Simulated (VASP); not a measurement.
# PbF2 (Fm-3m) in VASP: relaxation of the atoms with PBE

Aim: the relaxation of the atoms of PbF2 with PBE.

All numbers are computed with VASP 6.6.1; they aren't measurements. Logs are shortened: lines on timing, memory, paths and dates and some standing lists are left out, and cuts for length are marked.

### Step 1. The cell of the first run

Symmetry: Fm-3m, No. 225, cubic system. The conventional cell has a = 5.927 Å, b = 5.927 Å, c = 5.927 Å, α = 90.00°, β = 90.00°, γ = 90.00°. Pb (site symmetry m-3m) has 8 F at 2.57 Å within 3.4 Å. Within 3.4 Å of F (site symmetry -43m) lie 4 Pb at 2.57 Å and 6 F at 2.96 Å.

### Step 2. Relaxation of the atoms, PBE

The input, INCAR:

```
SYSTEM = PbF2
ALGO = Normal
EDIFF = 1E-6
EDIFFG = -0.01
ENCUT = 520
GGA = PE
IBRION = 2
ISIF = 2
ISMEAR = -1
LASPH = .True.
LCHARG = .False.
LREAL = .False.
LWAVE = .False.
NELM = 60
NSW = 50
PREC = Accurate
SIGMA = 0.03
```

The input, KPOINTS:

```
k-points
0
Gamma
  8 8 8
  0 0 0
```

The input, POSCAR:

```
PbF2
1.0
    0.0000000000      2.9636600000      2.9636600000
    2.9636600000      0.0000000000      2.9636600000
    2.9636600000      2.9636600000      0.0000000000
Pb F
1 2
Direct
    0.0000000000      0.0000000000      0.0000000000
    0.2500000000      0.2500000000      0.2500000000
    0.7500000000      0.7500000000      0.7500000000
```

Potentials or basis: VASP PAW PBE potentials, release 64 (Pb_d, F).

The run is started by

```sh
$ cat potpaw_PBE.64/Pb_d/POTCAR potpaw_PBE.64/F/POTCAR > POTCAR
$ mpirun -np 1 vasp_std > vasp.out
```

OUTCAR:

```text
SYSTEM = PbF2
   EDIFF = 1E-6
   EDIFFG = -0.01
   ENCUT = 520
   GGA = PE
   IBRION = 2
   ISIF = 2
   ISMEAR = -1
   LASPH = .True.
   LREAL = .False.
   NELM = 60
   NSW = 50
   PREC = Accurate

 ion  position               nearest neighbor table
   1  0.000  0.000  0.000-   3 2.57   3 2.57   3 2.57   2 2.57   2 2.57   2 2.57   3 2.57   2 2.57

   2  0.250  0.250  0.250-   1 2.57   1 2.57   1 2.57   1 2.57
   3  0.750  0.750  0.750-   1 2.57   1 2.57   1 2.57   1 2.57

  LATTYP: Found a face centered cubic cell.
 ALAT       =     5.9273200000

  Lattice vectors:

 A1 = (   0.0000000000,   2.9636600000,   2.9636600000)
 A2 = (   2.9636600000,   0.0000000000,   2.9636600000)
 A3 = (   2.9636600000,   2.9636600000,   0.0000000000)

Analysis of symmetry for initial positions (statically):
=====================================================================
 Subroutine PRICEL returns:
 Original cell was already a primitive cell.

 Routine SETGRP: Setting up the symmetry group for a
 face centered cubic supercell.

 Subroutine GETGRP returns: Found 48 space group operations
 (whereof 48 operations were pure point group operations)
 out of a pool of 48 trial point group operations.

The static configuration has the point symmetry O_h .

Analysis of symmetry for dynamics (positions and initial velocities):
=====================================================================
 Subroutine PRICEL returns:
 Original cell was already a primitive cell.

 Routine SETGRP: Setting up the symmetry group for a
 face centered cubic supercell.

 Subroutine GETGRP returns: Found 48 space group operations
 (whereof 48 operations were pure point group operations)
 out of a pool of 48 trial point group operations.

The dynamic configuration has the point symmetry O_h .

 Subroutine INISYM returns: Found 48 space group operations
 (whereof 48 operations are pure point group operations),
 and found     1 'primitive' translations

----------------------------------------------------------------------------------------

                                     Primitive cell

  volume of cell :      52.0613

  direct lattice vectors                    reciprocal lattice vectors
     0.000000000  2.963660000  2.963660000    -0.168710311  0.168710311  0.168710311
     2.963660000  0.000000000  2.963660000     0.168710311 -0.168710311  0.168710311
     2.963660000  2.963660000  0.000000000     0.168710311  0.168710311 -0.168710311

  length of vectors
     4.191248166  4.191248166  4.191248166     0.292214830  0.292214830  0.292214830

  position of ions in fractional coordinates (direct lattice)
     0.000000000  0.000000000  0.000000000
     0.250000000  0.250000000  0.250000000
     0.750000000  0.750000000  0.750000000

  ion indices of the primitive-cell ions
   primitive index   ion index
                 1           1
                 2           2
                 3           3

----------------------------------------------------------------------------------------

 KPOINTS: k-points

Automatic generation of k-mesh.
 Grid dimensions read from file:
 generate k-points for:    8    8    8

 Generating k-lattice:

  Cartesian coordinates                     Fractional coordinates (reciprocal lattice)
    -0.021088789  0.021088789  0.021088789     0.125000000  0.000000000  0.000000000
     0.021088789 -0.021088789  0.021088789     0.000000000  0.125000000  0.000000000
     0.021088789  0.021088789 -0.021088789     0.000000000  0.000000000  0.125000000

  Length of vectors
     0.036526854  0.036526854  0.036526854

  Shift w.r.t. Gamma in fractional coordinates (k-lattice)
     0.000000000  0.000000000  0.000000000

 Subroutine IBZKPT returns following result:
 ===========================================

 Found     29 irreducible k-points:

 Following reciprocal coordinates:
            Coordinates               Weight
  0.000000  0.000000  0.000000      1.000000
  0.125000  0.000000  0.000000      8.000000
  0.250000  0.000000  0.000000      8.000000
  0.375000  0.000000  0.000000      8.000000
  0.500000  0.000000  0.000000      4.000000
  0.125000  0.125000  0.000000      6.000000
[... 16 lines left out ...]
  0.500000  0.250000  0.125000     48.000000
 -0.375000  0.250000  0.125000     24.000000
 [... further k-points ...]
   k-points           NKPTS =     29   k-points in BZ     NKDIM =     29   number of bands    NBANDS=     18
   number of dos      NEDOS =    301   number of ions     NIONS =      3
   total plane-waves  NPLWV =  32768
   dimension x,y,z NGX =    32 NGY =   32 NGZ =   32
   dimension x,y,z NGXF=    64 NGYF=   64 NGZF=   64
   ions per type =               1   2
   NGX,Y,Z   is equivalent  to a cutoff of  12.69, 12.69, 12.69 a.u.
   NGXF,Y,Z  is equivalent  to a cutoff of  25.39, 25.39, 25.39 a.u.
 SYSTEM =  PbF2
   PREC   = accura    normal or accurate (medium, high low for compatibility)
   ISTART =      0    job   : 0-new  1-cont  2-samecut
   ICHARG =      2    charge: 1-file 2-atom 10-const
   ISPIN  =      1    spin polarized calculation?
   LNONCOLLINEAR =      F non collinear calculations
   LSORBIT =      F    spin-orbit coupling
   LASPH  =      T    aspherical Exc in radial PAW
   ENCUT  =  520.0 eV  38.22 Ry    6.18 a.u.   7.79  7.79  7.79*2*pi/ulx,y,z
   NELM   =     60;   NELMIN=  2; NELMDL= -5     # of ELM steps
   EDIFF  = 0.1E-05   stopping-criterion for ELM
   LREAL  =      F    real-space projection
   EDIFFG = -.1E-01   stopping-criterion for IOM
   NSW    =     50    number of steps for IOM
   IBRION =      2    ionic relax: 0-MD 1-quasi-New 2-CG
   NFREE  =      1    steps in history (QN), initial steepest desc. (CG)
   ISIF   =      2    stress and relaxation
   ISYM   =      2    0-nonsym 1-usesym 2-fastsym
   POTIM  = 0.5000    time-step for ionic-motion
   TEBEG  =    0.0;   TEEND  =   0.0 temperature during run
   PSTRESS=    0.0 pullay stress
   NELECT =      28.0000    total number of electrons
   NUPDOWN=      -1.0000    fix difference up-down
   EMIN   =  10.00;   EMAX   =-10.00  energy-range for DOS
   EFERMI =   0.00;   METHOD = LEGACY
   ISMEAR =    -1;   SIGMA  =   0.03  broadening in eV -4-tet -1-fermi 0-gaus
   EFERMI_NEDOS =   21; number of points for ismear=-14 and -15
   IALGO  =     38    algorithm
   IMIX   =      4    mixing-type and parameters
     AMIX     =   0.40;   BMIX     =  1.00
     AMIX_MAG =   1.60;   BMIX_MAG =  1.00
  volume/ion in A,a.u.               =      17.35       117.11
  Fermi-wavevector in a.u.,A,eV,Ry     =   1.331340  2.515869 24.115883  1.772467
  Thomas-Fermi vector in A             =   2.460359
   LORBIT       =      0    0 simple, 1 ext, 2 COOP (PROOUT), +10 PAW based schemes
   GGA     = PE    functional components
   LHFCALC =     F    Hartree Fock is set to
   AEXX    =    0.0000 exact exchange contribution
   IVDW    =     0    specifies the selected vdW correction
   LEPSILON=     F    determine dielectric tensor
   LRPA    =     F    only Hartree local field effects (RPA)
 conjugate gradient relaxation of ions
 non-spin polarized calculation
  energy-cutoff  :      520.00
  volume of cell :       52.06
 maximum number of plane-waves:      1424
   NGX = 15   NGY = 15   NGZ = 15

 number of electron      28.0000005 magnetization

 Free energy of the ion-electron system (eV)
  ---------------------------------------------------
  ext. energy  EPLUGINS =         0.00000000
  ---------------------------------------------------
  free energy    TOTEN  =       -14.33400519 eV

  energy without entropy =      -14.33400519  energy(sigma->0) =      -14.33400519

 E-fermi :   2.6207     XC(G=0):  -9.4063

 val. band max:        1.8896081768   @ k =  -0.2500   0.5000   0.2500
 cond. band min:       6.3054304173   @ k =   0.5000   0.5000   0.0000
 fundamental gap:      4.4158222405
 Fermi energy:         2.6206626221

 k-point     1 :       0.0000    0.0000    0.0000
  band No.  band energies     occupation
      1     -19.2085      2.00000
      2     -18.5875      2.00000
      3     -12.5482      2.00000
      4     -12.5482      2.00000
      5     -12.5482      2.00000
      6     -12.4916      2.00000
[... 10 lines left out ...]
     17       8.6645      0.00000
     18      12.5313      0.00000

 k-point     2 :       0.1250    0.0000    0.0000
  band No.  band energies     occupation
      1     -19.1781      2.00000
      2     -18.6152      2.00000
      3     -12.5420      2.00000
      4     -12.5420      2.00000
      5     -12.5162      2.00000
      6     -12.4915      2.00000
[... 10 lines left out ...]
     17       8.7920      0.00000
     18      13.4368      0.00000

 k-point     3 :       0.2500    0.0000    0.0000
  band No.  band energies     occupation
      1     -19.0989      2.00000
      2     -18.6858      2.00000
      3     -12.5324      2.00000
      4     -12.5324      2.00000
      5     -12.4856      2.00000
      6     -12.4856      2.00000
[... 10 lines left out ...]
     17       9.1046      0.00000
     18      14.7570      0.00000

 k-point     4 :       0.3750    0.0000    0.0000
  band No.  band energies     occupation
      1     -18.9975      2.00000
      2     -18.7768      2.00000
      3     -12.5312      2.00000
      4     -12.5312      2.00000
      5     -12.4713      2.00000
      6     -12.4713      2.00000
[... 10 lines left out ...]
     17       9.4240      0.00000
     18      15.1305      0.00000

 k-point     5 :       0.5000    0.0000    0.0000
  band No.  band energies     occupation
      1     -18.9208      2.00000
      2     -18.8481      2.00000
      3     -12.5322      2.00000
      4     -12.5322      2.00000
      5     -12.4638      2.00000
      6     -12.4638      2.00000
[... 10 lines left out ...]
     17       9.5583      0.00000
     18      15.1101      0.00000

 k-point     6 :       0.1250    0.1250    0.0000
  band No.  band energies     occupation
      1     -19.1687      2.00000
      2     -18.6235      2.00000
      3     -12.5357      2.00000
      4     -12.5357      2.00000
      5     -12.5124      2.00000
      6     -12.4963      2.00000
[... 10 lines left out ...]
     17       8.8551      0.00000
     18      13.6198      0.00000

 k-point     7 :       0.2500    0.1250    0.0000
  band No.  band energies     occupation
      1     -19.1074      2.00000
      2     -18.6773      2.00000
      3     -12.5238      2.00000
      4     -12.5237      2.00000
      5     -12.4973      2.00000
      6     -12.4821      2.00000
[... 10 lines left out ...]
     17       9.1087      0.00000
     18      14.0791      0.00000

 k-point     8 :       0.3750    0.1250    0.0000
  band No.  band energies     occupation
      1     -19.0170      2.00000
      2     -18.7570      2.00000
      3     -12.5206      2.00000
      4     -12.5205      2.00000
      5     -12.4806      2.00000
      6     -12.4697      2.00000
[... 10 lines left out ...]
     17       9.4107      0.00000
     18      13.8234      0.00000
[... 229 lines left out ...]
     17       9.7577      0.00000
     18      11.3081      0.00000

 k-point    20 :      -0.3750    0.3750    0.0000
  band No.  band energies     occupation
      1     -18.8950      2.00000
      2     -18.8570      2.00000
      3     -12.5166      2.00000
      4     -12.4786      2.00000
      5     -12.4718      2.00000
      6     -12.4184      2.00000
[... 10 lines left out ...]
     17       9.7782      0.00000
     18      11.7322      0.00000

 k-point    21 :       0.5000    0.5000    0.0000
  band No.  band energies     occupation
      1     -18.9287      2.00000
      2     -18.8206      2.00000
      3     -12.5277      2.00000
      4     -12.4674      2.00000
      5     -12.4603      2.00000
      6     -12.4603      2.00000
[... 10 lines left out ...]
     17       9.7897      0.00000
     18      10.8506      0.00000

 k-point    22 :       0.3750    0.2500    0.1250
  band No.  band energies     occupation
      1     -19.0432      2.00000
      2     -18.7323      2.00000
      3     -12.5129      2.00000
      4     -12.5088      2.00000
      5     -12.4969      2.00000
      6     -12.4679      2.00000
[... 10 lines left out ...]
     17       9.3251      0.00000
     18      13.4938      0.00000

 k-point    23 :       0.5000    0.2500    0.1250
  band No.  band energies     occupation
      1     -18.9623      2.00000
      2     -18.8024      2.00000
      3     -12.5127      2.00000
      4     -12.5044      2.00000
      5     -12.4796      2.00000
      6     -12.4461      2.00000
[... 10 lines left out ...]
     17       9.5426      0.00000
     18      13.0183      0.00000

 k-point    24 :      -0.3750    0.2500    0.1250
  band No.  band energies     occupation
      1     -18.8982      2.00000
      2     -18.8617      2.00000
      3     -12.5128      2.00000
      4     -12.5059      2.00000
      5     -12.4677      2.00000
      6     -12.4373      2.00000
[... 10 lines left out ...]
     17       9.6255      0.00000
     18      12.8370      0.00000

 [... further k-points ...]

------------------------ aborting loop because EDIFF is reached ----------------------------------------

  FORCE on cell =-STRESS in cart. coord.  units (eV):
  Direction    XX          YY          ZZ          XY          YZ          ZX
  --------------------------------------------------------------------------------------
  -------------------------------------------------------------------------------------
  Total        0.8050210      0.8050210      0.8050210      0.0000000      0.0000000      0.0000000
  in kB       24.7743722     24.7743722     24.7743722      0.0000000      0.0000000      0.0000000
  external PRESSURE =      24.7743722 kB  Pullay stress =       0.0000000 kB

 VOLUME and BASIS-vectors are now :
 -----------------------------------------------------------------------------
  energy-cutoff  :      520.00
  volume of cell :       52.06
      direct lattice vectors                 reciprocal lattice vectors
     0.000000000  2.963660000  2.963660000    -0.168710311  0.168710311  0.168710311
     2.963660000  0.000000000  2.963660000     0.168710311 -0.168710311  0.168710311
     2.963660000  2.963660000  0.000000000     0.168710311  0.168710311 -0.168710311

 POSITION                                       TOTAL-FORCE (eV/Angst)
 -----------------------------------------------------------------------------------
      0.00000      0.00000      0.00000         0.000000     -0.000000      0.000000
      1.48183      1.48183      1.48183        -0.000000     -0.000000     -0.000000
      4.44549      4.44549      4.44549         0.000000      0.000000      0.000000
 -----------------------------------------------------------------------------------
    total drift:                                0.000000     -0.000000      0.000000

  FREE ENERGIE OF THE ION-ELECTRON SYSTEM (eV)
  ---------------------------------------------------
  free  energy   TOTEN  =       -14.3340051863 eV

  energy  without entropy=      -14.3340051863  energy(sigma->0) =      -14.33400519

 reached required accuracy - stopping structural energy minimisation
```

Run time: 13 s. Hardware: 1 thread of Intel Xeon Platinum 8559C (Emerald Rapids), shared host; peak memory 0.18 GiB.

Results:

- Free energy: -14.3340 eV
- Pressure after relaxing: 2.5 GPa
- Band gap on the k mesh: 4.42 eV (least direct gap 4.56 eV)

Final structure:
```xyz
3
Lattice="0.0000 2.9637 2.9637 2.9637 0.0000 2.9637 2.9637 2.9637 0.0000" Properties=species:S:1:pos:R:3 pbc="T T T"
Pb    0.0000    0.0000    0.0000
F     1.4818    1.4818    1.4818
F     4.4455    4.4455    4.4455
```

Caveat: the relaxation stopped at its first step, so nothing moved; spin-orbit coupling is left out, which moves the levels of the heavy elements.
